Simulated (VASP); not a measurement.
Input of a VASP 6.6.1 run:

Contents of INCAR:

```
PREC = Accurate
ENCUT = 520
EDIFF = 1E-7
ISMEAR = -1
SIGMA = 0.05
LREAL = F
LASPH = T
NELM = 80
ALGO = Normal
ISIF = 2
LWAVE = F
LCHARG = F
GGA = PS
NBANDS = 20
```

Contents of KPOINTS:

```
regular mesh
0
Gamma
  9 9 9
```

POSCAR

```
NbRu
1.0
    3.1840000000      0.0000000000      0.0000000000
    0.0000000000      3.1840000000      0.0000000000
    0.0000000000      0.0000000000      3.1840000000
Nb Ru
1 1
Direct
   -0.0900000000     -0.0900000000     -0.0900000000
    0.5900000000      0.5900000000      0.5900000000
```

Potentials or basis: VASP PAW PBE potentials, release 64 (Nb_sv, Ru_pv).

Command:

```console
$ cat potpaw_PBE.64/Nb_sv/POTCAR potpaw_PBE.64/Ru_pv/POTCAR > POTCAR
$ mpirun -np 1 vasp_std > vasp.out
```

(1) Estimate the pressure.

(2) Estimate the largest force.

## Answers

(1) 88.7 GPa.

(2) 23.904 eV/Å.

Caveat: the cell differs from its parent crystal (shortest bond scaled by 0.64); the PAW data sets were made with another functional, which shifts forces and pressure a little.

Timing: the PBEsol single point behind this (2 atoms in its input) took 29 s on one MPI rank of Intel Xeon Platinum 8488C (Sapphire Rapids). The host was shared, so the time is rough.
